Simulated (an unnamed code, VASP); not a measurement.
One calculation of Si2C, two programs

INCAR

```
SYSTEM = Si2C
PREC = Accurate
ENCUT = 520
EDIFF = 1E-6
ISMEAR = 0
SIGMA = 0.1
LREAL = .False.
LASPH = .True.
NELM = 200
ALGO = Normal
ISIF = 2
LWAVE = .False.
LCHARG = .True.
ISPIN = 2
MAGMOM = 0.2 0.2 0.2
LORBIT = 11
LDIPOL = .True.
IDIPOL = 3
DIPOL = 0.5 0.5 0.297
GGA = PE
IVDW = 12
LELF = .True.
LVHAR = .True.
LVACPOTAV = .True.
NBANDS = 17
GGA_COMPAT = .False.
NELMDL = -8
```

File KPOINTS:

```
Automatic mesh
0
Gamma
  9 9 1
  0 0 0
```

The input POSCAR:

```
Si2C
1.0
    3.8475254770      0.0000000000      0.0000000000
   -1.9237627385      3.3320548047      0.0000000000
    0.0000000000      0.0000000000     15.9707979058
Si C
2 1
Direct
    0.3333333333      0.6666666667      0.2799357886
    0.6666666666      0.3333333333      0.2504571170
    0.5000000000      1.0000000000      0.3615623750
```

Input for the unnamed code:

```yaml
crystal:
  lattice:
    - [3.847525477, 0.0, 0.0]
    - [-1.9237627385, 3.3320548047, 0.0]
    - [0.0, 0.0, 15.9707979058]
  atoms:
    - { symbol: Si, position: [0.3333333333, 0.6666666667, 0.2799357886], spin: 0.2 }
    - { symbol: Si, position: [0.6666666666, 0.3333333333, 0.250457117], spin: 0.2 }
    - { symbol: C, position: [0.5, 1.0, 0.361562375], spin: 0.2 }
basis:
  ecutwfc: 420
kpoints:
  mp_grid: { grid: [9, 9, 1] }
hamiltonian:
  xc: pbe
  pseudopotentials: { kind: paw, paw: { folder: soft_1 } }
  dispersion: d3bj
scf:
  occupations: { method: gaussian, width: 0.1 }
output:
  forces: true
  eigenvalues: true
magnetization:
  spin_polarized: true
efield:
  axis: 3
  dipole_correction: true
  ramp_width: 0.04
```

Alike in both runs: task single point; functional PBE; dispersion D3(BJ); k mesh 9 × 9 × 1; occupations gaussian, width 0.1 eV; collinear spin.

```csv
,VASP,unnamed code
version,VASP 6.6.1,unnamed code
potentials or method,"VASP PAW PBE potentials, release 64 (Si, C)","scalar-relativistic, plane waves, PAW"
plane-wave cutoff (eV),520,420
valence electrons in the cell,12,12
```

The unnamed code gave:

| Quantity | Value |
| --- | --- |
| gap on the k mesh at the Fermi level (eV) | none |
| rms of the force components (eV/Å) | 1.229 |
| net moment per atom (μB) | 0.19 |

Q: Which values does VASP return?

A: gap on the k mesh at the Fermi level (eV): none; rms of the force components (eV/Å): 1.233; net moment per atom (μB): 0.19.

Atom by atom the forces differ by 0.010 eV/Å (rms over components). A gap of «none» marks a metal or a gap that the smearing closes.

Cost of the runs:

|  | unnamed code | VASP |
| --- | --- | --- |
| wall time | 17 s | not given |
| run on | 1 thread | 1 core |
| processor | Intel Xeon Platinum 8488C (Sapphire Rapids) | virtual AMD Turin |
| launch command | `dft run input.yaml --threads 1 --pin off --max-ram 3072MiB --backend cpu --events-out ev --progress --plain --runs-dir out` | `mpirun -np 1 vasp_std > vasp.out` |

Each run was timed once on a host shared with other jobs, which can slow it. A time includes anything else that the run computed. The unnamed code was a development build. These times show the scale of the cost.
